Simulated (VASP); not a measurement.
# Li3Cl2 in VASP: notebook

Runs on Li3Cl2. Level: PBE. Tasks: single point, relaxation of cell and atoms.

Everything below comes from runs of VASP 6.6.1. Logs are shortened: lines on timing, memory, paths and dates and some standing lists are left out, and cuts for length are marked.

## (1) The cell of the first run

It takes space group P-3m1 (No. 164, trigonal). The conventional cell has a = 3.557 Å, b = 3.557 Å, c = 8.841 Å, α = 90.00°, β = 90.00°, γ = 120.00°. Li (site symmetry -3m) has 6 Cl at 2.55 Å within 3.4 Å. Li (site symmetry 3m) has 3 Cl at 2.53 Å within 3.3 Å. Cl (site symmetry 3m) has 6 Li at 2.53 to 2.55 Å within 3.3 Å.

## (2) Single point, PBE

Contents of INCAR:

```
PREC = Accurate
ENCUT = 520
EDIFF = 1E-7
ISMEAR = 0
SIGMA = 0.1
LREAL = F
LASPH = T
NELM = 80
ALGO = Normal
ISIF = 2
LWAVE = F
LCHARG = F
GGA = PE
NBANDS = 20
```

Contents of KPOINTS:

```
regular mesh
0
Gamma
  6 6 4
```

Contents of POSCAR:

```
Li3Cl2
1.0
    3.5566463583      0.0000000000      0.0000000000
   -1.7783231791      3.0801460986      0.0000000000
    0.0000000000      0.0000000000      8.8407661929
Li Cl
3 2
Direct
    0.0000000000      0.0000000000      0.0000000000
    0.3333333333      0.6666666667      0.6610423684
    0.6666666667      0.3333333333      0.3389576316
    0.3333333333      0.6666666667      0.1708943496
    0.6666666667      0.3333333333      0.8291056504
```

Potentials or basis: VASP PAW PBE potentials, release 64 (Li_sv, Cl).

Launch:

```bash
cat potpaw_PBE.64/Li_sv/POTCAR potpaw_PBE.64/Cl/POTCAR > POTCAR
mpirun -np 1 vasp_std > vasp.out
```

OUTCAR:

```text
PREC = Accurate
   ENCUT = 520
   EDIFF = 1E-7
   ISMEAR = 0
   LREAL = F
   LASPH = T
   NELM = 80
   ISIF = 2
   GGA = PE

 ion  position               nearest neighbor table
   1  0.000  0.000  0.000-   4 2.55   5 2.55   5 2.55   4 2.55   5 2.55   4 2.55
   2  0.333  0.667  0.661-   5 2.53   5 2.53   5 2.53
   3  0.667  0.333  0.339-   4 2.53   4 2.53   4 2.53
   4  0.333  0.667  0.171-   3 2.53   3 2.53   3 2.53   1 2.55   1 2.55   1 2.55
   5  0.667  0.333  0.829-   2 2.53   2 2.53   2 2.53   1 2.55   1 2.55   1 2.55

  LATTYP: Found a hexagonal cell.
 ALAT       =     3.5566463583
 C/A-ratio  =     2.4857029073

  Lattice vectors:

 A1 = (   3.5566463583,   0.0000000000,   0.0000000000)
 A2 = (  -1.7783231791,   3.0801460986,   0.0000000000)
 A3 = (   0.0000000000,   0.0000000000,   8.8407661929)

Analysis of symmetry for initial positions (statically):
=====================================================================
 Subroutine PRICEL returns:
 Original cell was already a primitive cell.

 Routine SETGRP: Setting up the symmetry group for a
 hexagonal supercell.

 Subroutine GETGRP returns: Found 12 space group operations
 (whereof 12 operations were pure point group operations)
 out of a pool of 24 trial point group operations.

The static configuration has the point symmetry D_3d.

Analysis of symmetry for dynamics (positions and initial velocities):
=====================================================================
 Subroutine PRICEL returns:
 Original cell was already a primitive cell.

 Routine SETGRP: Setting up the symmetry group for a
 hexagonal supercell.

 Subroutine GETGRP returns: Found 12 space group operations
 (whereof 12 operations were pure point group operations)
 out of a pool of 24 trial point group operations.

The dynamic configuration has the point symmetry D_3d.

 Subroutine INISYM returns: Found 12 space group operations
 (whereof 12 operations are pure point group operations),
 and found     1 'primitive' translations

----------------------------------------------------------------------------------------

                                     Primitive cell

  volume of cell :      96.8505

  direct lattice vectors                    reciprocal lattice vectors
     3.556646358  0.000000000  0.000000000     0.281163742  0.162329962  0.000000000
    -1.778323179  3.080146099  0.000000000     0.000000000  0.324659925  0.000000000
     0.000000000  0.000000000  8.840766193     0.000000000  0.000000000  0.113112368

  length of vectors
     3.556646358  3.556646358  8.840766193     0.324659925  0.324659925  0.113112368

  position of ions in fractional coordinates (direct lattice)
     0.000000000  0.000000000  0.000000000
     0.333333333  0.666666667  0.661042368
     0.666666667  0.333333333  0.338957632
     0.333333333  0.666666667  0.170894350
     0.666666667  0.333333333  0.829105650

  ion indices of the primitive-cell ions
   primitive index   ion index
                 1           1
                 2           2
                 3           3
                 4           4
                 5           5

----------------------------------------------------------------------------------------

 KPOINTS: regular mesh

Automatic generation of k-mesh.
 Grid dimensions read from file:
 generate k-points for:    6    6    4

 Generating k-lattice:

  Cartesian coordinates                     Fractional coordinates (reciprocal lattice)
     0.046860624  0.027054994  0.000000000     0.166666667 -0.000000000  0.000000000
     0.000000000  0.054109987  0.000000000     0.000000000  0.166666667  0.000000000
     0.000000000  0.000000000  0.028278092     0.000000000  0.000000000  0.250000000

  Length of vectors
     0.054109987  0.054109987  0.028278092

  Shift w.r.t. Gamma in fractional coordinates (k-lattice)
     0.000000000  0.000000000  0.000000000

 Subroutine IBZKPT returns following result:
 ===========================================

 Found     24 irreducible k-points:

 Following reciprocal coordinates:
            Coordinates               Weight
  0.000000  0.000000  0.000000      1.000000
  0.166667  0.000000  0.000000      6.000000
  0.333333  0.000000  0.000000      6.000000
  0.500000  0.000000  0.000000      3.000000
  0.166667  0.166667  0.000000      6.000000
  0.333333  0.166667  0.000000     12.000000
[... 16 lines left out ...]
  0.333333  0.166667  0.500000     12.000000
  0.333333  0.333333  0.500000      2.000000
   k-points           NKPTS =     24   k-points in BZ     NKDIM =     24   number of bands    NBANDS=     20
   number of dos      NEDOS =    301   number of ions     NIONS =      5
   total plane-waves  NPLWV =  54880
   dimension x,y,z NGX =    28 NGY =   28 NGZ =   70
   dimension x,y,z NGXF=    56 NGYF=   56 NGZF=  140
   ions per type =               3   2
   NGX,Y,Z   is equivalent  to a cutoff of  13.09, 13.09, 13.16 a.u.
   NGXF,Y,Z  is equivalent  to a cutoff of  26.18, 26.18, 26.33 a.u.
 SYSTEM =  unknown system
   PREC   = accura    normal or accurate (medium, high low for compatibility)
   ISTART =      0    job   : 0-new  1-cont  2-samecut
   ICHARG =      2    charge: 1-file 2-atom 10-const
   ISPIN  =      1    spin polarized calculation?
   LNONCOLLINEAR =      F non collinear calculations
   LSORBIT =      F    spin-orbit coupling
   LASPH  =      T    aspherical Exc in radial PAW
   ENCUT  =  520.0 eV  38.22 Ry    6.18 a.u.   6.61  6.61 16.44*2*pi/ulx,y,z
   NELM   =     80;   NELMIN=  2; NELMDL= -5     # of ELM steps
   EDIFF  = 0.1E-06   stopping-criterion for ELM
   LREAL  =      F    real-space projection
   EDIFFG = 0.1E-05   stopping-criterion for IOM
   NSW    =      0    number of steps for IOM
   IBRION =     -1    ionic relax: 0-MD 1-quasi-New 2-CG
   NFREE  =      0    steps in history (QN), initial steepest desc. (CG)
   ISIF   =      2    stress and relaxation
   ISYM   =      2    0-nonsym 1-usesym 2-fastsym
   POTIM  = 0.5000    time-step for ionic-motion
   TEBEG  =    0.0;   TEEND  =   0.0 temperature during run
   PSTRESS=    0.0 pullay stress
   NELECT =      23.0000    total number of electrons
   NUPDOWN=      -1.0000    fix difference up-down
   EMIN   =  10.00;   EMAX   =-10.00  energy-range for DOS
   EFERMI =   0.00;   METHOD = LEGACY
   ISMEAR =     0;   SIGMA  =   0.10  broadening in eV -4-tet -1-fermi 0-gaus
   EFERMI_NEDOS =   21; number of points for ismear=-14 and -15
   IALGO  =     38    algorithm
   IMIX   =      4    mixing-type and parameters
     AMIX     =   0.40;   BMIX     =  1.00
     AMIX_MAG =   1.60;   BMIX_MAG =  1.00
  volume/ion in A,a.u.               =      19.37       130.72
  Fermi-wavevector in a.u.,A,eV,Ry     =   1.013795  1.915795 13.983800  1.027780
  Thomas-Fermi vector in A             =   2.146985
   LORBIT       =      0    0 simple, 1 ext, 2 COOP (PROOUT), +10 PAW based schemes
   GGA     = PE    functional components
   LHFCALC =     F    Hartree Fock is set to
   AEXX    =    0.0000 exact exchange contribution
   IVDW    =     0    specifies the selected vdW correction
   LEPSILON=     F    determine dielectric tensor
   LRPA    =     F    only Hartree local field effects (RPA)
 non-spin polarized calculation
 Gauss-broadening in eV      SIGMA  =   0.10
  energy-cutoff  :      520.00
  volume of cell :       96.85
 maximum number of plane-waves:      2660
 NGX is ok and might be reduce to    28

 number of electron      23.0000001 magnetization

 Free energy of the ion-electron system (eV)
  ---------------------------------------------------
  ext. energy  EPLUGINS =         0.00000000
  ---------------------------------------------------
  free energy    TOTEN  =       -16.27606036 eV

  energy without entropy =      -16.27166781  energy(sigma->0) =      -16.27386408

 E-fermi :   3.3598     XC(G=0):  -7.9532

 val. band max:        3.3546707610   @ k =   0.0000   0.3333   0.2500
 cond. band min:       4.1476693413   @ k =   0.3333   0.1667   0.2500
 fundamental gap:      0.7929985803
 Fermi energy:         3.3598422668

 k-point     1 :       0.0000    0.0000    0.0000
  band No.  band energies     occupation
      1     -44.4681      2.00000
      2     -44.2014      2.00000
      3     -44.1998      2.00000
      4     -14.3247      2.00000
      5     -14.0600      2.00000
      6      -3.4194      2.00000
[... 12 lines left out ...]
     19      10.5870      0.00000
     20      10.5870      0.00000

 k-point     2 :       0.1667    0.0000    0.0000
  band No.  band energies     occupation
      1     -44.4676      2.00000
      2     -44.2008      2.00000
      3     -44.1994      2.00000
      4     -14.2039      2.00000
      5     -13.9581      2.00000
      6      -3.2789      2.00000
[... 12 lines left out ...]
     19       9.9440      0.00000
     20      10.5769      0.00000

 k-point     3 :       0.3333    0.0000    0.0000
  band No.  band energies     occupation
      1     -44.4664      2.00000
      2     -44.1995      2.00000
      3     -44.1986      2.00000
      4     -13.9326      2.00000
      5     -13.7507      2.00000
      6      -3.2663      2.00000
[... 12 lines left out ...]
     19       9.6925      0.00000
     20      11.0588      0.00000

 k-point     4 :       0.5000    0.0000    0.0000
  band No.  band energies     occupation
      1     -44.4658      2.00000
      2     -44.1988      2.00000
      3     -44.1983      2.00000
      4     -13.7713      2.00000
      5     -13.6533      2.00000
      6      -3.7026      2.00000
[... 429 lines left out ...]
 k-point    23 :       0.3333    0.1667    0.5000
  band No.  band energies     occupation
      1     -44.4658      2.00000
      2     -44.1988      2.00000
      3     -44.1983      2.00000
      4     -13.7702      2.00000
      5     -13.6572      2.00000
      6      -3.4535      2.00000
[... 12 lines left out ...]
     19       9.3527      0.00000
     20      10.0544      0.00000

 k-point    24 :       0.3333    0.3333    0.5000
  band No.  band energies     occupation
      1     -44.4656      2.00000
      2     -44.1983      2.00000
      3     -44.1983      2.00000
      4     -13.6480      2.00000
      5     -13.6480      2.00000
      6      -3.1446      2.00000
[... 12 lines left out ...]
     19       9.9669      0.00000
     20       9.9744      0.00000

------------------------ aborting loop because EDIFF is reached ----------------------------------------

  FORCE on cell =-STRESS in cart. coord.  units (eV):
  Direction    XX          YY          ZZ          XY          YZ          ZX
  --------------------------------------------------------------------------------------
  -------------------------------------------------------------------------------------
  Total       -0.0818591     -0.0818591     -0.0541245     -0.0000000      0.0000000      0.0000000
  in kB       -1.3541781     -1.3541781     -0.8953701     -0.0000000      0.0000000      0.0000000
  external PRESSURE =      -1.2012421 kB  Pullay stress =       0.0000000 kB

 VOLUME and BASIS-vectors are now :
 -----------------------------------------------------------------------------
  energy-cutoff  :      520.00
  volume of cell :       96.85
      direct lattice vectors                 reciprocal lattice vectors
     3.556646358  0.000000000  0.000000000     0.281163742  0.162329962  0.000000000
    -1.778323179  3.080146099  0.000000000     0.000000000  0.324659925  0.000000000
     0.000000000  0.000000000  8.840766193     0.000000000  0.000000000  0.113112368

 POSITION                                       TOTAL-FORCE (eV/Angst)
 -----------------------------------------------------------------------------------
      0.00000      0.00000      0.00000        -0.000000      0.000000      0.000000
     -0.00000      2.05343      5.84412         0.000000      0.000000      0.000893
      1.77832      1.02672      2.99665         0.000000     -0.000000     -0.000893
     -0.00000      2.05343      1.51084         0.000000      0.000000     -0.000749
      1.77832      1.02672      7.32993        -0.000000     -0.000000      0.000749
 -----------------------------------------------------------------------------------
    total drift:                                0.000000     -0.000000     -0.000000

  FREE ENERGIE OF THE ION-ELECTRON SYSTEM (eV)
  ---------------------------------------------------
  free  energy   TOTEN  =       -16.2760603586 eV

  energy  without entropy=      -16.2716678057  energy(sigma->0) =      -16.27386408
```

It took 51 s on 1 thread of Intel Xeon 8259CL, shared host; peak memory 0.22 GiB.

Results:

| Property | Result |
| --- | --- |
| Free energy | -16.2761 eV |
| Band gap on the k mesh | zero (an odd number of electrons rules out a gap without spin polarisation) |

Caveat: the cutoff is under 1.25 times the usual one of these potentials, so pressure, stress and relaxed cells hold a basis-set (Pulay) error.

## (3) Single point, PBE

Contents of INCAR:

```
ALGO     = Normal         # electronic algorithm
EDIFF    = 1E-7           # SCF threshold, eV
ENCUT    = 520            # plane-wave cutoff, eV
GGA      = PE             # functional
ISIF     = 2              # what is computed and relaxed
ISMEAR   = 0              # smearing method
LASPH    = True           # aspherical terms in the spheres
LCHARG   = False          # write CHGCAR
LREAL    = False          # projectors in reciprocal space
LWAVE    = False          # write WAVECAR
NBANDS   = 20             # bands
NELM     = 80             # most SCF steps
PREC     = Accurate       # precision mode
SIGMA    = 0.1            # smearing width, eV
```

Contents of KPOINTS:

```
k-points
0
Gamma
  12 12 4
```

POSCAR is that of step 2.

Potentials or basis: VASP PAW PBE potentials, release 64 (Li_sv, Cl).

Launch:

```bash
cat potpaw_PBE.64/Li_sv/POTCAR potpaw_PBE.64/Cl/POTCAR > POTCAR
mpirun -np 1 vasp_std > vasp.out
```

It took 2.4 min on 1 thread of Intel Xeon 8259CL, shared host; peak memory 0.27 GiB.

The run converged. Its results:

| Item | Value |
| --- | --- |
| Free energy | -16.2539 eV |
| Band gap on the k mesh | zero (an odd number of electrons rules out a gap without spin polarisation) |

Levels at points of the mesh, in eV from the Fermi level:
```tsv
k point	band 10	band 11	band 12	band 13	band 14	band 15
(0.00, 0.00, 0.00)	-4.54	-4.54	-1.79	2.47	2.67	4.13
(0.50, 0.00, 0.00)	-5.40	-5.01	1.10	1.52	2.75	3.71
(0.00, 0.00, 0.50)	-4.54	-4.54	-1.51	1.83	2.65	4.79
(0.50, 0.00, 0.50)	-5.40	-5.02	0.71	1.73	3.32	3.72
```

Caveat: the cutoff is under 1.25 times the usual one of these potentials, so pressure, stress and relaxed cells hold a basis-set (Pulay) error.

(Part 1 of 2 ends here.)

The gap in the log of VASP goes by the Fermi energy; the results here count the filled bands.